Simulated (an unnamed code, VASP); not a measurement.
# Two plane-wave programs on Si5Ge

```
Si Ge
1.0
     4.99355    0.00000    0.00000
     0.00000    3.93478    2.38762
     0.00000   -3.93478    2.38762
Si Ge
5 1
Cartesian
  2.4968 -2.6100 2.6603
  2.4968 2.6100 2.6603
  0.0000 2.6454 2.6694
  0.0000 -2.6454 2.6694
  2.4968 0.0000 2.6624
  0.0000 0.0000 2.6671
```

Alike in both runs: functional PBE; k mesh 3 × 4 × 4; occupations gaussian, width 0.2 eV; no spin polarisation.

The unnamed code relaxed the structure, and its values are those at the end. VASP's run is a single point on that final structure, the one shown.

|  | VASP | unnamed code |
| --- | --- | --- |
| version | VASP 6.6.1 | unnamed code |
| potentials or method | VASP PAW PBE potentials, release 64 (Si, Ge_d) | scalar-relativistic, plane waves, PAW |
| plane-wave cutoff (eV) | 500 | 420 |
| valence electrons in the cell | 34 | 34 |

The unnamed code gave:

* gap on the k mesh at the Fermi level (eV): none
* pressure (GPa): 0.2
* rms of the force components (eV/Å): 0.012

Which values does VASP return?

gap on the k mesh at the Fermi level (eV): none; pressure (GPa): 0.1; rms of the force components (eV/Å): 0.012.

A gap of «none» marks a metal or a gap that the smearing closes. With one functional, cell and mesh, what is left measures potentials, basis and numerics.

The k mesh is coarse, so the values compare programs but aren't converged.

How long it took:

|  | unnamed code | VASP |
| --- | --- | --- |
| wall time | 91 s | not given |
| run on | 1 thread | 1 core |
| processor | Intel Xeon at 2.5 GHz (Skylake/Cascade Lake) | Intel Xeon 8259CL |
| launch command | `dft run input.yaml --threads 1 --pin off --max-ram 2560MiB --backend cpu --events-out ev --progress --plain --runs-dir out` | `mpirun -np 1 vasp_std > vasp.out` |

Each run was timed once on a host shared with other jobs, which can slow it. The unnamed code's time covers its whole relaxation, of 12 steps. The unnamed code was a development build.
